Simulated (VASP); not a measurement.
Al16N15O (a cell with a defect), 32 atoms in the cell. The cell holds a defect, 32 atoms: a = 6.260 Å, b = 6.260 Å, c = 10.036 Å, α = 90.00°, β = 90.00°, γ = 120.00°. 

| Quantity | Value |
| --- | --- |
| Program | VASP 6.6.1 |
| Task | single point |
| Functional | PBE |
| Potentials or basis | VASP PAW PBE potentials, release 64 (Al, N, O) |
| Cutoff | 520 eV |
| k mesh | 1 × 1 × 1 |
| Occupations | fermi-dirac, width 0.01 eV |
| Spin | no spin polarisation |
| Dipole correction | no |
| Charge | -1 |
| Further INCAR settings | LREAL = Auto; ALGO = Normal; EDIFF = 1e-06; NBANDS = 86; NELECT = 130.0 |

Potentials or basis: VASP PAW PBE potentials, release 64 (Al, N, O).

Command:

```console
$ cat potpaw_PBE.64/Al/POTCAR potpaw_PBE.64/N/POTCAR potpaw_PBE.64/O/POTCAR > POTCAR
$ mpirun -np 1 vasp_gam > vasp.out
```

Hardware: 1 thread of Intel Xeon 8481C, on a shared host.

**Question.** How long does it take, and how much memory?

**Answer.** Wall time 2.2 min on 1 thread of Intel Xeon 8481C, with other jobs on the host, peak memory 0.41 GiB. Counts: scf iterations 16, k points 1.
